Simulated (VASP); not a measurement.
# Pt2 in VASP: single point with PBE

Aim: the single point of Pt2 with PBE.

Program: VASP 6.6.1. These are calculated values, not measurements. Logs are shortened: lines on timing, memory, paths and dates and some standing lists are left out, and cuts for length are marked.

**1. The cell of the first run**

The cell holds a cluster in a box, 2 atoms: a = 8.000 Å, b = 8.000 Å, c = 4.800 Å, α = 90.00°, β = 90.00°, γ = 90.00°.

**2. Single point, PBE**

Input file INCAR:

```
ALGO = Normal
EDIFF = 1E-6
ENCUT = 400
GGA = PE
GGA_COMPAT = False
ISIF = 2
ISMEAR = 1
LASPH = True
LCHARG = False
LREAL = False
LWAVE = False
NBANDS = 17
NELM = 120
PREC = Accurate
SIGMA = 0.02
```

Input file KPOINTS:

```
k-points
0
Gamma
  1 1 8
```

Input file POSCAR:

```
Pt
1.0
    8.0000000000      0.0000000000      0.0000000000
    0.0000000000      8.0000000000      0.0000000000
    0.0000000000      0.0000000000      4.8000000000
Pt
2
Direct
    0.5000000000      0.5000000000      0.0000000000
    0.5200000000      0.5000000000      0.5000000000
```

Potentials or basis: VASP PAW PBE potentials, release 64 (Pt).

Launch:

```bash
cat potpaw_PBE.64/Pt/POTCAR > POTCAR
mpirun -np 1 vasp_std > vasp.out
```

OUTCAR:

```text
EDIFF = 1E-6
   ENCUT = 400
   GGA = PE
   ISIF = 2
   ISMEAR = 1
   LASPH = True
   LREAL = False
   NELM = 120
   PREC = Accurate

 ion  position               nearest neighbor table
   1  0.500  0.500  0.000-   2 2.41   2 2.41
   2  0.520  0.500  0.500-   1 2.41   1 2.41

  LATTYP: Found a simple tetragonal cell.
 ALAT       =     8.0000000000
 C/A-ratio  =     0.6000000000

  Lattice vectors:

 A1 = (   8.0000000000,   0.0000000000,   0.0000000000)
 A2 = (   0.0000000000,   8.0000000000,   0.0000000000)
 A3 = (   0.0000000000,   0.0000000000,   4.8000000000)

Analysis of symmetry for initial positions (statically):
=====================================================================
 Subroutine PRICEL returns:
 Original cell was already a primitive cell.

 Routine SETGRP: Setting up the symmetry group for a
 simple tetragonal supercell.

 Subroutine GETGRP returns: Found  8 space group operations
 (whereof  4 operations were pure point group operations)
 out of a pool of 16 trial point group operations.

The static configuration has the point symmetry C_2v.
 The point group associated with its full space group is D_2h.

Analysis of symmetry for dynamics (positions and initial velocities):
=====================================================================
 Subroutine PRICEL returns:
 Original cell was already a primitive cell.

 Routine SETGRP: Setting up the symmetry group for a
 simple tetragonal supercell.

 Subroutine GETGRP returns: Found  8 space group operations
 (whereof  4 operations were pure point group operations)
 out of a pool of 16 trial point group operations.

The dynamic configuration has the point symmetry C_2v.
 The point group associated with its full space group is D_2h.

 Subroutine INISYM returns: Found  8 space group operations
 (whereof  4 operations are pure point group operations),
 and found     1 'primitive' translations

----------------------------------------------------------------------------------------

                                     Primitive cell

  volume of cell :     307.2000

  direct lattice vectors                    reciprocal lattice vectors
     8.000000000  0.000000000  0.000000000     0.125000000  0.000000000  0.000000000
     0.000000000  8.000000000  0.000000000     0.000000000  0.125000000  0.000000000
     0.000000000  0.000000000  4.800000000     0.000000000  0.000000000  0.208333333

  length of vectors
     8.000000000  8.000000000  4.800000000     0.125000000  0.125000000  0.208333333

  position of ions in fractional coordinates (direct lattice)
     0.500000000  0.500000000  0.000000000
     0.520000000  0.500000000  0.500000000

  ion indices of the primitive-cell ions
   primitive index   ion index
                 1           1
                 2           2

----------------------------------------------------------------------------------------

 KPOINTS: k-points

Automatic generation of k-mesh.
 Grid dimensions read from file:
 generate k-points for:    1    1    8

 Generating k-lattice:

  Cartesian coordinates                     Fractional coordinates (reciprocal lattice)
     0.125000000  0.000000000  0.000000000     1.000000000  0.000000000  0.000000000
     0.000000000  0.125000000  0.000000000     0.000000000  1.000000000  0.000000000
     0.000000000  0.000000000  0.026041667     0.000000000  0.000000000  0.125000000

  Length of vectors
     0.125000000  0.125000000  0.026041667

  Shift w.r.t. Gamma in fractional coordinates (k-lattice)
     0.000000000  0.000000000  0.000000000

 Subroutine IBZKPT returns following result:
 ===========================================

 Found      5 irreducible k-points:

 Following reciprocal coordinates:
            Coordinates               Weight
  0.000000  0.000000  0.000000      1.000000
  0.000000  0.000000  0.125000      2.000000
  0.000000  0.000000  0.250000      2.000000
  0.000000  0.000000  0.375000      2.000000
  0.000000  0.000000  0.500000      1.000000
   k-points           NKPTS =      5   k-points in BZ     NKDIM =      5   number of bands    NBANDS=     17
   number of dos      NEDOS =    301   number of ions     NIONS =      2
   total plane-waves  NPLWV =  93312
   dimension x,y,z NGX =    54 NGY =   54 NGZ =   32
   dimension x,y,z NGXF=   108 NGYF=  108 NGZF=   64
   ions per type =               2
   NGX,Y,Z   is equivalent  to a cutoff of  11.22, 11.22, 11.08 a.u.
   NGXF,Y,Z  is equivalent  to a cutoff of  22.44, 22.44, 22.17 a.u.
 SYSTEM =  unknown system
   PREC   = accura    normal or accurate (medium, high low for compatibility)
   ISTART =      0    job   : 0-new  1-cont  2-samecut
   ICHARG =      2    charge: 1-file 2-atom 10-const
   ISPIN  =      1    spin polarized calculation?
   LNONCOLLINEAR =      F non collinear calculations
   LSORBIT =      F    spin-orbit coupling
   LASPH  =      T    aspherical Exc in radial PAW
   ENCUT  =  400.0 eV  29.40 Ry    5.42 a.u.  13.05 13.05  7.83*2*pi/ulx,y,z
   NELM   =    120;   NELMIN=  2; NELMDL= -5     # of ELM steps
   EDIFF  = 0.1E-05   stopping-criterion for ELM
   LREAL  =      F    real-space projection
   EDIFFG = 0.1E-04   stopping-criterion for IOM
   NSW    =      0    number of steps for IOM
   IBRION =     -1    ionic relax: 0-MD 1-quasi-New 2-CG
   NFREE  =      0    steps in history (QN), initial steepest desc. (CG)
   ISIF   =      2    stress and relaxation
   ISYM   =      2    0-nonsym 1-usesym 2-fastsym
   POTIM  = 0.5000    time-step for ionic-motion
   TEBEG  =    0.0;   TEEND  =   0.0 temperature during run
   PSTRESS=    0.0 pullay stress
   NELECT =      20.0000    total number of electrons
   NUPDOWN=      -1.0000    fix difference up-down
   EMIN   =  10.00;   EMAX   =-10.00  energy-range for DOS
   EFERMI =   0.00;   METHOD = LEGACY
   ISMEAR =     1;   SIGMA  =   0.02  broadening in eV -4-tet -1-fermi 0-gaus
   EFERMI_NEDOS =   21; number of points for ismear=-14 and -15
   IALGO  =     38    algorithm
   IMIX   =      4    mixing-type and parameters
     AMIX     =   0.40;   BMIX     =  1.00
     AMIX_MAG =   1.60;   BMIX_MAG =  1.00
  volume/ion in A,a.u.               =     153.60      1036.54
  Fermi-wavevector in a.u.,A,eV,Ry     =   0.658584  1.244543  5.901292  0.433733
  Thomas-Fermi vector in A             =   1.730452
   LORBIT       =      0    0 simple, 1 ext, 2 COOP (PROOUT), +10 PAW based schemes
   GGA     = PE    functional components
   LHFCALC =     F    Hartree Fock is set to
   AEXX    =    0.0000 exact exchange contribution
   IVDW    =     0    specifies the selected vdW correction
   LEPSILON=     F    determine dielectric tensor
   LRPA    =     F    only Hartree local field effects (RPA)
 non-spin polarized calculation
 Methfessel and Paxton  Order N= 1 SIGMA  =   0.02
  energy-cutoff  :      400.00
  volume of cell :      307.20
 maximum number of plane-waves:      5592
 NGX is ok and might be reduce to    54

 number of electron      20.0000011 magnetization

 Free energy of the ion-electron system (eV)
  ---------------------------------------------------
  ext. energy  EPLUGINS =         0.00000000
  ---------------------------------------------------
  free energy    TOTEN  =        -6.93148729 eV

  energy without entropy =       -6.93177719  energy(sigma->0) =       -6.93158392

 E-fermi :  -4.4077     XC(G=0):  -3.0261

 val. band max:       -4.4887924430   @ k =   0.0000   0.0000   0.1250
 cond. band min:      -4.3908589419   @ k =   0.0000   0.0000   0.2500
 fundamental gap:      0.0979335011
 Fermi energy:        -4.4076965933

 k-point     1 :       0.0000    0.0000    0.0000
  band No.  band energies     occupation
      1     -10.8508      2.00000
      2      -8.1775      2.00000
      3      -8.1716      2.00000
      4      -6.0453      2.00000
      5      -5.8197      2.00000
      6      -5.8183      2.00000
[... 9 lines left out ...]
     16       2.3681      0.00000
     17       3.8693      0.00000

 k-point     2 :       0.0000    0.0000    0.1250
  band No.  band energies     occupation
      1     -10.6118      2.00000
      2      -8.0649      2.00000
      3      -8.0507      2.00000
      4      -5.9750      2.00000
      5      -5.7837      2.00000
      6      -5.7825      2.00000
[... 9 lines left out ...]
     16       2.4648      0.00000
     17       4.0275      0.00000

 k-point     3 :       0.0000    0.0000    0.2500
  band No.  band energies     occupation
      1      -9.9143      2.00000
      2      -7.7328      2.00000
      3      -7.6881      2.00000
      4      -5.7679      2.00000
      5      -5.6789      2.00000
      6      -5.6787      2.00000
[... 9 lines left out ...]
     16       2.7529      0.00000
     17       3.8546      0.00000

 k-point     4 :       0.0000    0.0000    0.3750
  band No.  band energies     occupation
      1      -8.8282      2.00000
      2      -7.1995      2.00000
      3      -7.0766      2.00000
      4      -6.3138      2.00000
      5      -5.6976      2.00000
      6      -5.5226      2.00000
[... 9 lines left out ...]
     16       2.7150      0.00000
     17       2.7548      0.00000

 k-point     5 :       0.0000    0.0000    0.5000
  band No.  band energies     occupation
      1      -7.5260      2.00000
      2      -7.5260      2.00000
      3      -6.4992      2.00000
      4      -6.4992      2.00000
      5      -6.1773      2.00000
      6      -6.1773      2.00000
[... 9 lines left out ...]
     16       1.7553      0.00000
     17       2.6786      0.00000

------------------------ aborting loop because EDIFF is reached ----------------------------------------

  FORCE on cell =-STRESS in cart. coord.  units (eV):
  Direction    XX          YY          ZZ          XY          YZ          ZX
  --------------------------------------------------------------------------------------
  -------------------------------------------------------------------------------------
  Total       -0.0035488     -0.1158120     -4.0286639      0.0000000      0.0000000      0.0000000
  in kB       -0.0185084     -0.6040084    -21.0111783      0.0000000      0.0000000      0.0000000
  external PRESSURE =      -7.2112317 kB  Pullay stress =       0.0000000 kB

 VOLUME and BASIS-vectors are now :
 -----------------------------------------------------------------------------
  energy-cutoff  :      400.00
  volume of cell :      307.20
      direct lattice vectors                 reciprocal lattice vectors
     8.000000000  0.000000000  0.000000000     0.125000000  0.000000000  0.000000000
     0.000000000  8.000000000  0.000000000     0.000000000  0.125000000  0.000000000
     0.000000000  0.000000000  4.800000000     0.000000000  0.000000000  0.208333333

 POSITION                                       TOTAL-FORCE (eV/Angst)
 -----------------------------------------------------------------------------------
      4.00000      4.00000      0.00000        -0.720462      0.000000      0.000000
      4.16000      4.00000      2.40000         0.720462      0.000000      0.000000
 -----------------------------------------------------------------------------------
    total drift:                                0.000015      0.000000     -0.000000

  FREE ENERGIE OF THE ION-ELECTRON SYSTEM (eV)
  ---------------------------------------------------
  free  energy   TOTEN  =        -6.9314872869 eV

  energy  without entropy=       -6.9317771861  energy(sigma->0) =       -6.93158392
```

It took 14 s on 1 thread of Intel Xeon 8481C, shared host; peak memory 0.27 GiB.

Results:

* Free energy: -6.9315 eV
* Largest force: 0.720 eV/Å
* Gap between the frontier levels: zero (bands 10 and 11 overlap by 1.16 eV)

Forces in eV/Å, atoms in the order of the input:
```
Pt  -0.720  0.000  0.000
Pt   0.720  0.000  0.000
```

Levels at points of the mesh, in eV from the Fermi level:
| k point | band 7 | band 8 | band 9 | band 10 | band 11 | band 12 | band 13 | band 14 |
| --- | --- | --- | --- | --- | --- | --- | --- | --- |
| (0.00, 0.00, 0.00) | -0.44 | -0.43 | 0.19 | 0.57 | 0.75 | 3.52 | 3.58 | 4.95 |
| (0.00, 0.00, 0.50) | -0.91 | -0.91 | -0.91 | -0.91 | -0.54 | -0.54 | 6.12 | 6.12 |

Caveat: spin-orbit coupling is left out, which moves the levels of the heavy elements.
